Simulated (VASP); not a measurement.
# GaP (GaP (110), 4 layers) in VASP: a series of runs

Runs on GaP (GaP (110), 4 layers). Level: PBE. Tasks: single point.

Program: VASP 6.6.1. These are calculated values, not measurements. Logs are shortened: lines on timing, memory, paths and dates and some standing lists are left out, and cuts for length are marked.

## 1. The cell of the first run

The cell holds a slab with vacuum, 8 atoms: a = 3.893 Å, b = 5.506 Å, c = 21.840 Å, α = 90.00°, β = 90.00°, γ = 90.00°.

## 2. Single point, PBE

INCAR

```
PREC = Accurate
ENCUT = 520
EDIFF = 1E-6
ISMEAR = -1
SIGMA = 0.02
LREAL = F
LASPH = T
NELM = 80
ALGO = Normal
ISIF = 2
LWAVE = F
LCHARG = F
GGA = PE
NBANDS = 46
```

KPOINTS

```
Automatic mesh
0
Gamma
  8 6 1
```

POSCAR

```
GaP
1.0
    3.8933171696      0.0000000000      0.0000000000
    0.0000000000      5.5059819439      0.0000000000
    0.0000000000      0.0000000000     21.8400000000
Ga P
4 4
Direct
    0.0000000000      0.8291993463      0.3863474536
    0.5000000000      0.3994734531      0.4502382994
    0.0000000000      0.8994746716      0.5497614168
    0.5000000000      0.3291876643      0.6136506029
    0.5000000000      0.6229014730      0.3563066869
    0.0000000000      0.1484352846      0.4574249850
    0.5000000000      0.6484331079      0.5425763463
    0.0000000000      0.1228949992      0.6436942080
```

Potentials or basis: VASP PAW PBE potentials, release 64 (Ga_d, P).

Started as:

```sh
$ cat potpaw_PBE.64/Ga_d/POTCAR potpaw_PBE.64/P/POTCAR > POTCAR
$ mpirun -np 1 vasp_std > vasp.out
```

OUTCAR:

```text
PREC = Accurate
   ENCUT = 520
   EDIFF = 1E-6
   ISMEAR = -1
   LREAL = F
   LASPH = T
   NELM = 80
   ISIF = 2
   GGA = PE

 ion  position               nearest neighbor table
   1  0.000  0.829  0.386-   6 2.35   5 2.35   5 2.35
   2  0.500  0.399  0.450-   5 2.39   6 2.39   6 2.39   7 2.44
   3  0.000  0.899  0.550-   8 2.39   7 2.39   7 2.39   6 2.44
   4  0.500  0.329  0.614-   7 2.35   8 2.35   8 2.35
   5  0.500  0.623  0.356-   1 2.35   1 2.35   2 2.39
   6  0.000  0.148  0.457-   1 2.35   2 2.39   2 2.39   3 2.44
   7  0.500  0.648  0.543-   4 2.35   3 2.39   3 2.39   2 2.44
   8  0.000  0.123  0.644-   4 2.35   4 2.35   3 2.39

  LATTYP: Found a simple orthorhombic cell.
 ALAT       =     3.8933171696
 B/A-ratio  =     1.4142135624
 C/A-ratio  =     5.6096123302

  Lattice vectors:

 A1 = (   3.8933171696,   0.0000000000,   0.0000000000)
 A2 = (   0.0000000000,   5.5059819439,   0.0000000000)
 A3 = (   0.0000000000,   0.0000000000,  21.8400000000)

Analysis of symmetry for initial positions (statically):
=====================================================================
 Subroutine PRICEL returns:
 Original cell was already a primitive cell.

 Routine SETGRP: Setting up the symmetry group for a
 simple orthorhombic supercell.

 Subroutine GETGRP returns: Found  2 space group operations
 (whereof  2 operations were pure point group operations)
 out of a pool of  8 trial point group operations.

The static configuration has the point symmetry C_1h.

Analysis of symmetry for dynamics (positions and initial velocities):
=====================================================================
 Subroutine PRICEL returns:
 Original cell was already a primitive cell.

 Routine SETGRP: Setting up the symmetry group for a
 simple orthorhombic supercell.

 Subroutine GETGRP returns: Found  2 space group operations
 (whereof  2 operations were pure point group operations)
 out of a pool of  8 trial point group operations.

The dynamic configuration has the point symmetry C_1h.

 Subroutine INISYM returns: Found  2 space group operations
 (whereof  2 operations are pure point group operations),
 and found     1 'primitive' translations

----------------------------------------------------------------------------------------

                                     Primitive cell

  volume of cell :     468.1739

  direct lattice vectors                    reciprocal lattice vectors
     3.893317170  0.000000000  0.000000000     0.256850381  0.000000000  0.000000000
     0.000000000  5.505981944  0.000000000     0.000000000  0.181620646  0.000000000
     0.000000000  0.000000000 21.840000000     0.000000000  0.000000000  0.045787546

  length of vectors
     3.893317170  5.505981944 21.840000000     0.256850381  0.181620646  0.045787546

  position of ions in fractional coordinates (direct lattice)
     0.000000000  0.829199346  0.386347454
     0.500000000  0.399473453  0.450238299
     0.000000000  0.899474672  0.549761417
     0.500000000  0.329187664  0.613650603
     0.500000000  0.622901473  0.356306687
     0.000000000  0.148435285  0.457424985
     0.500000000  0.648433108  0.542576346
     0.000000000  0.122894999  0.643694208

  ion indices of the primitive-cell ions
   primitive index   ion index
                 1           1
                 2           2
                 3           3
                 4           4
                 5           5
                 6           6
                 7           7
                 8           8

----------------------------------------------------------------------------------------

 KPOINTS: Automatic mesh

Automatic generation of k-mesh.
 Grid dimensions read from file:
 generate k-points for:    8    6    1

 Generating k-lattice:

  Cartesian coordinates                     Fractional coordinates (reciprocal lattice)
     0.032106298  0.000000000  0.000000000     0.125000000  0.000000000  0.000000000
     0.000000000  0.030270108  0.000000000     0.000000000  0.166666667  0.000000000
     0.000000000  0.000000000  0.045787546     0.000000000  0.000000000  1.000000000

  Length of vectors
     0.032106298  0.030270108  0.045787546

  Shift w.r.t. Gamma in fractional coordinates (k-lattice)
     0.000000000  0.000000000  0.000000000

 Subroutine IBZKPT returns following result:
 ===========================================

 Found     20 irreducible k-points:

 Following reciprocal coordinates:
            Coordinates               Weight
  0.000000  0.000000  0.000000      1.000000
  0.125000  0.000000  0.000000      2.000000
  0.250000  0.000000  0.000000      2.000000
  0.375000  0.000000  0.000000      2.000000
  0.500000  0.000000  0.000000      1.000000
  0.000000  0.166667  0.000000      2.000000
[... 12 lines left out ...]
  0.375000  0.500000  0.000000      2.000000
  0.500000  0.500000  0.000000      1.000000
   k-points           NKPTS =     20   k-points in BZ     NKDIM =     20   number of bands    NBANDS=     46
   number of dos      NEDOS =    301   number of ions     NIONS =      8
   total plane-waves  NPLWV = 204120
   dimension x,y,z NGX =    30 NGY =   42 NGZ =  162
   dimension x,y,z NGXF=    60 NGYF=   84 NGZF=  324
   ions per type =               4   4
   NGX,Y,Z   is equivalent  to a cutoff of  12.81, 12.68, 12.33 a.u.
   NGXF,Y,Z  is equivalent  to a cutoff of  25.62, 25.36, 24.66 a.u.
 SYSTEM =  unknown system
   PREC   = accura    normal or accurate (medium, high low for compatibility)
   ISTART =      0    job   : 0-new  1-cont  2-samecut
   ICHARG =      2    charge: 1-file 2-atom 10-const
   ISPIN  =      1    spin polarized calculation?
   LNONCOLLINEAR =      F non collinear calculations
   LSORBIT =      F    spin-orbit coupling
   LASPH  =      T    aspherical Exc in radial PAW
   ENCUT  =  520.0 eV  38.22 Ry    6.18 a.u.   7.24 10.24 40.61*2*pi/ulx,y,z
   NELM   =     80;   NELMIN=  2; NELMDL= -5     # of ELM steps
   EDIFF  = 0.1E-05   stopping-criterion for ELM
   LREAL  =      F    real-space projection
   EDIFFG = 0.1E-04   stopping-criterion for IOM
   NSW    =      0    number of steps for IOM
   IBRION =     -1    ionic relax: 0-MD 1-quasi-New 2-CG
   NFREE  =      0    steps in history (QN), initial steepest desc. (CG)
   ISIF   =      2    stress and relaxation
   ISYM   =      2    0-nonsym 1-usesym 2-fastsym
   POTIM  = 0.5000    time-step for ionic-motion
   TEBEG  =    0.0;   TEEND  =   0.0 temperature during run
   PSTRESS=    0.0 pullay stress
   NELECT =      72.0000    total number of electrons
   NUPDOWN=      -1.0000    fix difference up-down
   EMIN   =  10.00;   EMAX   =-10.00  energy-range for DOS
   EFERMI =   0.00;   METHOD = LEGACY
   ISMEAR =    -1;   SIGMA  =   0.02  broadening in eV -4-tet -1-fermi 0-gaus
   EFERMI_NEDOS =   21; number of points for ismear=-14 and -15
   IALGO  =     38    algorithm
   IMIX   =      4    mixing-type and parameters
     AMIX     =   0.40;   BMIX     =  1.00
     AMIX_MAG =   1.60;   BMIX_MAG =  1.00
  volume/ion in A,a.u.               =      58.52       394.92
  Fermi-wavevector in a.u.,A,eV,Ry     =   0.877102  1.657482 10.467061  0.769307
  Thomas-Fermi vector in A             =   1.997004
   LORBIT       =      0    0 simple, 1 ext, 2 COOP (PROOUT), +10 PAW based schemes
   GGA     = PE    functional components
   LHFCALC =     F    Hartree Fock is set to
   AEXX    =    0.0000 exact exchange contribution
   IVDW    =     0    specifies the selected vdW correction
   LEPSILON=     F    determine dielectric tensor
   LRPA    =     F    only Hartree local field effects (RPA)
 non-spin polarized calculation
  energy-cutoff  :      520.00
  volume of cell :      468.17
 maximum number of plane-waves:     12660
 NGX is ok and might be reduce to    30
   NGX = 15   NGY = 21   NGZ = 81

 number of electron      72.0000023 magnetization

 Free energy of the ion-electron system (eV)
  ---------------------------------------------------
  ext. energy  EPLUGINS =         0.00000000
  ---------------------------------------------------
  free energy    TOTEN  =       -34.54902322 eV

  energy without entropy =      -34.54902322  energy(sigma->0) =      -34.54902322

 E-fermi :  -1.4811     XC(G=0):  -4.1168

 val. band max:       -1.9398066570   @ k =   0.0000   0.0000   0.0000
 cond. band min:      -0.5659913413   @ k =   0.5000   0.0000   0.0000
 fundamental gap:      1.3738153157
 Fermi energy:        -1.4810669953

 k-point     1 :       0.0000    0.0000    0.0000
  band No.  band energies     occupation
      1     -16.5844      2.00000
      2     -16.5810      2.00000
      3     -16.4899      2.00000
      4     -16.4851      2.00000
      5     -16.4448      2.00000
      6     -16.4425      2.00000
[... 38 lines left out ...]
     45       2.6432      0.00000
     46       2.7248      0.00000

 k-point     2 :       0.1250    0.0000    0.0000
  band No.  band energies     occupation
      1     -16.5814      2.00000
      2     -16.5780      2.00000
      3     -16.4894      2.00000
      4     -16.4850      2.00000
      5     -16.4483      2.00000
      6     -16.4468      2.00000
[... 38 lines left out ...]
     45       2.8292      0.00000
     46       2.9755      0.00000

 k-point     3 :       0.2500    0.0000    0.0000
  band No.  band energies     occupation
      1     -16.5751      2.00000
      2     -16.5716      2.00000
      3     -16.4879      2.00000
      4     -16.4846      2.00000
      5     -16.4583      2.00000
      6     -16.4573      2.00000
[... 822 lines left out ...]
     45       3.3877      0.00000
     46       3.3878      0.00000

 k-point    20 :       0.5000    0.5000    0.0000
  band No.  band energies     occupation
      1     -16.5585      2.00000
      2     -16.5584      2.00000
      3     -16.4782      2.00000
      4     -16.4782      2.00000
      5     -16.4757      2.00000
      6     -16.4757      2.00000
[... 38 lines left out ...]
     45       3.5028      0.00000
     46       3.5028      0.00000

------------------------ aborting loop because EDIFF is reached ----------------------------------------

  FORCE on cell =-STRESS in cart. coord.  units (eV):
  Direction    XX          YY          ZZ          XY          YZ          ZX
  --------------------------------------------------------------------------------------
  -------------------------------------------------------------------------------------
  Total       -2.2870735     -0.6838684     -0.0347030      0.0000000      0.0001514      0.0000000
  in kB       -7.8267866     -2.3403237     -0.1187601      0.0000000      0.0005183      0.0000000
  external PRESSURE =      -3.4286235 kB  Pullay stress =       0.0000000 kB

 VOLUME and BASIS-vectors are now :
 -----------------------------------------------------------------------------
  energy-cutoff  :      520.00
  volume of cell :      468.17
      direct lattice vectors                 reciprocal lattice vectors
     3.893317170  0.000000000  0.000000000     0.256850381  0.000000000  0.000000000
     0.000000000  5.505981944  0.000000000     0.000000000  0.181620646  0.000000000
     0.000000000  0.000000000 21.840000000     0.000000000  0.000000000  0.045787546

 POSITION                                       TOTAL-FORCE (eV/Angst)
 -----------------------------------------------------------------------------------
      0.00000      4.56556      8.43783         0.000000     -0.004076     -0.002727
      1.94666      2.19949      9.83320         0.000000      0.001957     -0.004532
      0.00000      4.95249     12.00679         0.000000      0.001642      0.004750
      1.94666      1.81250     13.40213         0.000000     -0.003936      0.002998
      1.94666      3.42968      7.78174         0.000000      0.004408      0.006217
      0.00000      0.81728      9.99016         0.000000     -0.002233     -0.000629
      1.94666      3.57026     11.84987         0.000000     -0.002215      0.000326
      0.00000      0.67666     14.05828         0.000000      0.004452     -0.006403
 -----------------------------------------------------------------------------------
    total drift:                                0.000000     -0.002236     -0.000017

  FREE ENERGIE OF THE ION-ELECTRON SYSTEM (eV)
  ---------------------------------------------------
  free  energy   TOTEN  =       -34.5490232243 eV

  energy  without entropy=      -34.5490232243  energy(sigma->0) =      -34.54902322
```

Run time: 22 min. Hardware: 1 thread of AMD EPYC 7R43 (Zen 3), shared host; peak memory 0.6 GiB.

What came out:

| Quantity | Value |
| --- | --- |
| Free energy | -34.5490 eV |
| Largest force | 0.008 eV/Å |
| Band gap on the k mesh | 1.37 eV, indirect (least direct gap 1.86 eV) |

Forces on the atoms (eV/Å):
```
Ga   0.000 -0.004 -0.003
Ga   0.000  0.002 -0.005
Ga   0.000  0.002  0.005
Ga   0.000 -0.004  0.003
P    0.000  0.004  0.006
P    0.000 -0.002 -0.001
P    0.000 -0.002  0.000
P    0.000  0.004 -0.006
```

Levels at points of the mesh, in eV from the valence-band top:
| k point | band 32 | band 33 | band 34 | band 35 | band 36 | band 37 | band 38 | band 39 | band 40 | band 41 |
| --- | --- | --- | --- | --- | --- | --- | --- | --- | --- | --- |
| (0.00, 0.00, 0.00) | -1.43 | -0.63 | -0.52 | -0.48 | 0.00 | 1.86 | 1.90 | 2.26 | 2.50 | 3.34 |
| (0.50, 0.00, 0.00) | -2.17 | -1.69 | -1.69 | -0.85 | -0.85 | 1.37 | 1.37 | 2.37 | 2.37 | 3.33 |
| (0.00, 0.50, 0.00) | -1.33 | -0.94 | -0.94 | -0.72 | -0.72 | 1.73 | 1.73 | 2.50 | 2.50 | 3.82 |
| (0.50, 0.50, 0.00) | -2.50 | -1.31 | -1.31 | -0.81 | -0.81 | 1.86 | 1.86 | 3.39 | 3.39 | 3.99 |

(Continued in part 2 of 2.)
